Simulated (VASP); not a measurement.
# Ni (P6/mmm) in VASP: further runs, part 2 of 2

VASP 6.6.1.

## 3. Single point, r2SCAN

This run uses another cell than the first one, of 10.60 Å³/atom.

The input, POSCAR:

```
Ni
1.0
    3.9392869098      0.0000000000      0.0000000000
   -1.9696434549      3.4115225367      0.0000000000
    0.0000000000      0.0000000000      2.3668448275
Ni
3
Direct
    1.0000000000      0.0000000000      0.0000000000
    0.3333333333      0.6666666667      0.5000000000
    0.6666666667      0.3333333333      0.5000000000
```

The input, INCAR.step1:

```
SYSTEM = Ni
ALGO = Normal
EDIFF = 1E-4
ENCUT = 520
GGA = PE
ISMEAR = -1
LASPH = .True.
LCHARG = .False.
LREAL = .False.
LWAVE = .True.
NBANDS = 22
NELM = 100
PREC = Accurate
SIGMA = 0.1
```

The input, INCAR.step2:

```
SYSTEM = Ni
ALGO = Normal
EDIFF = 1E-6
ENCUT = 520
ISIF = 2
ISMEAR = -1
ISTART = 1
LASPH = .True.
LCHARG = .False.
LMIXTAU = .True.
LREAL = .False.
LWAVE = .False.
METAGGA = R2SCAN
NBANDS = 22
NELM = 100
PREC = Accurate
SIGMA = 0.1
```

The input, KPOINTS:

```
k-points
0
Gamma
  9 9 13
  0 0 0
```

Potentials or basis: VASP PAW PBE potentials, release 64 (Ni).

Command:

```sh
$ cat potpaw_PBE.64/Ni/POTCAR > POTCAR
$ cp INCAR.step1 INCAR
$ mpirun -np 1 vasp_std > vasp.out
$ cp INCAR.step2 INCAR
$ mpirun -np 1 vasp_std > vasp.out
```

Wall time 3.5 min (1 thread of Intel Xeon Platinum 8259CL at 2.50GHz (Skylake/Cascade Lake), shared host); peak memory 0.17 GiB.

The run converged. Its results:

```
Free energy            : -35.2787 eV
Pressure               : 0.6 GPa
Band gap on the k mesh : zero (bands 15 and 16 overlap by 0.69 eV)
```

Stress tensor (GPa, compression positive):
```
0.61 0.00 0.00
0.00 0.61 0.00
0.00 0.00 0.46
```

Levels at points of the mesh, in eV from the Fermi level:
| k point | band 13 | band 14 | band 15 | band 16 | band 17 | band 18 | band 19 | band 20 |
| --- | --- | --- | --- | --- | --- | --- | --- | --- |
| (0.00, 0.00, 0.00) | -1.05 | -1.05 | 0.04 | 0.04 | 6.67 | 6.67 | 6.70 | 6.70 |

Caveat: the PAW data sets were made with another functional, which shifts forces and pressure a little; the run has no spin polarisation. Spin polarisation is off, so any magnetic state and its effect on volume and gap are missing.

## 4. Single point, r2SCAN (9.33 Å³/atom)

This run uses another cell than the first one, of 9.33 Å³/atom.

The input, POSCAR:

```
Ni
1.0
    3.7749555044      0.0000000000      0.0000000000
   -1.8874777522      3.2692073650      0.0000000000
    0.0000000000      0.0000000000      2.2681094610
Ni
3
Direct
    1.0000000000      0.0000000000      0.0000000000
    0.3333333333      0.6666666667      0.5000000000
    0.6666666667      0.3333333333      0.5000000000
```

The input, INCAR.step1:

```
  PREC = Accurate
  ENCUT = 520
  ISMEAR = -1
  SIGMA = 0.1
  LREAL = F
  LASPH = T
  NELM = 100
  NBANDS = 22
  GGA = PE
  ALGO = Normal
  EDIFF = 1E-4
  LWAVE = T
  LCHARG = F
```

The input, INCAR.step2:

```
  PREC = Accurate
  ENCUT = 520
  EDIFF = 1E-6
  ISMEAR = -1
  SIGMA = 0.1
  LREAL = F
  LASPH = T
  NELM = 100
  ALGO = Normal
  ISIF = 2
  LWAVE = F
  LCHARG = F
  METAGGA = R2SCAN
  LMIXTAU = T
  NBANDS = 22
  ISTART = 1
```

The input, KPOINTS:

```
regular mesh
0
Gamma
  10 10 15
```

Command:

```sh
$ cat potpaw_PBE.64/Ni/POTCAR > POTCAR
$ cp INCAR.step1 INCAR
$ mpirun -np 1 vasp_std > vasp.out
$ cp INCAR.step2 INCAR
$ mpirun -np 1 vasp_std > vasp.out
```

It took 4 min on 1 thread of Intel Xeon Platinum 8259CL at 2.50GHz (Skylake/Cascade Lake), shared host; peak memory 0.18 GiB.

The run converged. Its results:

| Property | Result |
| --- | --- |
| Free energy | -34.8692 eV |
| Pressure | 38.4 GPa |
| Band gap on the k mesh | zero (bands 15 and 16 overlap by 0.85 eV) |

Stress tensor (GPa, compression positive):
```
38.94  0.00  0.00
 0.00 38.94  0.00
 0.00  0.00 37.34
```

Levels at points of the mesh, in eV from the Fermi level:
| k point | band 12 | band 13 | band 14 | band 15 | band 16 | band 17 | band 18 | band 19 |
| --- | --- | --- | --- | --- | --- | --- | --- | --- |
| (0.00, 0.00, 0.00) | -1.40 | -1.27 | -1.27 | 0.07 | 0.07 | 7.33 | 7.33 | 7.36 |
| (0.50, 0.00, 0.00) | -0.51 | -0.33 | -0.32 | -0.24 | -0.14 | -0.05 | 0.16 | 8.11 |

Caveat: the cell stands under pressure; the PAW data sets were made with another functional, which shifts forces and pressure a little; the run has no spin polarisation.

## 5. Single point, r2SCAN (9.75 Å³/atom)

This run uses another cell than the first one, of 9.75 Å³/atom.

The input, POSCAR:

```
Ni
1.0
    3.8313064317      0.0000000000      0.0000000000
   -1.9156532159      3.3180086996      0.0000000000
    0.0000000000      0.0000000000      2.3019668326
Ni
3
Direct
    1.0000000000      0.0000000000      0.0000000000
    0.3333333333      0.6666666667      0.5000000000
    0.6666666667      0.3333333333      0.5000000000
```

The input, INCAR.step1:

```
SYSTEM = Ni
PREC = Accurate
ENCUT = 520
ISMEAR = -1
SIGMA = 0.1
LREAL = .FALSE.
LASPH = .TRUE.
NELM = 60
NBANDS = 22
GGA = PE
ALGO = Normal
EDIFF = 1E-4
LWAVE = .TRUE.
LCHARG = .FALSE.
```

The input, INCAR.step2:

```
SYSTEM = Ni
PREC = Accurate
ENCUT = 520
EDIFF = 1E-6
ISMEAR = -1
SIGMA = 0.1
LREAL = .FALSE.
LASPH = .TRUE.
NELM = 60
ALGO = Normal
ISIF = 2
LWAVE = .FALSE.
LCHARG = .FALSE.
METAGGA = R2SCAN
LMIXTAU = .TRUE.
NBANDS = 22
ISTART = 1
```

The input, KPOINTS:

```
regular mesh
0
G
  10 10 15
  0 0 0
```

Command:

```sh
$ cat potpaw_PBE.64/Ni/POTCAR > POTCAR
$ cp INCAR.step1 INCAR
$ mpirun -np 1 vasp_std > vasp.out
$ cp INCAR.step2 INCAR
$ mpirun -np 1 vasp_std > vasp.out
```

It took 3.7 min on 1 thread of Intel Xeon Platinum 8259CL at 2.50GHz (Skylake/Cascade Lake), shared host; peak memory 0.18 GiB.

Results (log left out):

| Quantity | Value |
| --- | --- |
| Free energy | -35.1101 eV |
| Pressure | 22.7 GPa |
| Band gap on the k mesh | zero (bands 15 and 16 overlap by 0.80 eV) |

Stress tensor (GPa, compression positive):
```
23.03  0.00  0.00
 0.00 23.03  0.00
 0.00  0.00 22.00
```

Levels at points of the mesh, in eV from the Fermi level:
```csv
k point,band 11,band 12,band 13,band 14,band 15,band 16,band 17,band 18,band 19,band 20
"(0.00, 0.00, 0.00)",-1.31,-1.31,-1.19,-1.19,0.06,0.06,7.09,7.09,7.12,7.12
"(0.50, 0.00, 0.00)",-1.08,-0.48,-0.32,-0.31,-0.23,-0.13,0.02,0.15,7.73,17.38
```

Caveat: the cell stands under pressure; the PAW data sets were made with another functional, which shifts forces and pressure a little; the run has no spin polarisation. Spin polarisation is off, so any magnetic state and its effect on volume and gap are missing.

## 6. Single point, r2SCAN (10.18 Å³/atom)

This run uses another cell than the first one, of 10.18 Å³/atom.

The input, POSCAR:

```
Ni
1.0
    3.8860467765      0.0000000000      0.0000000000
   -1.9430233882      3.3654152287      0.0000000000
    0.0000000000      0.0000000000      2.3348565166
Ni
3
Direct
    1.0000000000      0.0000000000      0.0000000000
    0.3333333333      0.6666666667      0.5000000000
    0.6666666667      0.3333333333      0.5000000000
```

The input, INCAR.step1:

```
SYSTEM = Ni
PREC = Accurate
ENCUT = 520
ISMEAR = -1
SIGMA = 0.1
LREAL = .False.
LASPH = .True.
NELM = 80
NBANDS = 22
GGA = PE
ALGO = Normal
EDIFF = 1E-4
LWAVE = .True.
LCHARG = .False.
```

The input, INCAR.step2:

```
SYSTEM = Ni
PREC = Accurate
ENCUT = 520
EDIFF = 1E-7
ISMEAR = -1
SIGMA = 0.1
LREAL = .False.
LASPH = .True.
NELM = 80
ALGO = Normal
ISIF = 2
LWAVE = .False.
LCHARG = .False.
METAGGA = R2SCAN
LMIXTAU = .True.
NBANDS = 22
ISTART = 1
```

The input, KPOINTS:

```
Automatic mesh
0
Gamma
  10 10 15
  0 0 0
```

Potentials or basis: VASP PAW PBE potentials, release 64 (Ni).

Command:

```sh
$ cat potpaw_PBE.64/Ni/POTCAR > POTCAR
$ cp INCAR.step1 INCAR
$ mpirun -np 1 vasp_std > vasp.out
$ cp INCAR.step2 INCAR
$ mpirun -np 1 vasp_std > vasp.out
```

It took 6.4 min on 1 thread of Intel Xeon Platinum 8259CL at 2.50GHz (Skylake/Cascade Lake), shared host; peak memory 0.19 GiB.

The run converged. Its results:

```yaml
Free_energy: -35.2398 eV
Pressure: 10.4 GPa
Band_gap_on_the_k_mesh: zero (bands 15 and 16 overlap by 0.76 eV)
```

Stress tensor (GPa, compression positive):
```
10.57  0.00  0.00
 0.00 10.57  0.00
 0.00  0.00  9.99
```

Levels at points of the mesh, in eV from the Fermi level:
```
           k point  band 13  band 14  band 15  band 16  band 17  band 18  band 19  band 20
(0.00, 0.00, 0.00)    -1.12    -1.12     0.05     0.05     6.87     6.87     6.90     6.90
(0.50, 0.00, 0.00)    -0.31    -0.29    -0.23    -0.12     0.09     0.13     7.38    16.96
```

Caveat: the cell stands under pressure; the PAW data sets were made with another functional, which shifts forces and pressure a little; the run has no spin polarisation. Spin polarisation is off, so any magnetic state and its effect on volume and gap are missing.

## 7. The runs side by side

| spin | cell | k mesh | smearing | gap on the mesh (eV) | pressure (GPa) |
| --- | --- | --- | --- | --- | --- |
| collinear, ferromagnetic start | a = 4.088, b = 4.088, c = 2.487 Å, angles 90.0, 90.0, 120.0°, 3 atoms | 10 × 10 × 15 | fermi-dirac 0.05 eV | none | -17.5 |
| off | a = 3.939, b = 3.939, c = 2.367 Å, angles 90.0, 90.0, 120.0°, 3 atoms | 9 × 9 × 13 | fermi-dirac 0.1 eV | none | 0.6 |
| off | a = 3.775, b = 3.775, c = 2.268 Å, angles 90.0, 90.0, 120.0°, 3 atoms | 10 × 10 × 15 | fermi-dirac 0.1 eV | none | 38.4 |
| off | a = 3.831, b = 3.831, c = 2.302 Å, angles 90.0, 90.0, 120.0°, 3 atoms | 10 × 10 × 15 | fermi-dirac 0.1 eV | none | 22.7 |
| off | a = 3.886, b = 3.886, c = 2.335 Å, angles 90.0, 90.0, 120.0°, 3 atoms | 10 × 10 × 15 | fermi-dirac 0.1 eV | none | 10.4 |

Alike in all rows: task single point; level r2SCAN; potentials or basis VASP PAW PBE potentials, release 64 (Ni); cutoff (eV) 520.

Caveats: the PAW data sets were made with another functional, which shifts forces and pressure a little; the cell stands under pressure (at least some runs); the cell stands under tension (at least some runs).

Total energies depend on the potentials used, so only differences within one code and one set of settings carry meaning.
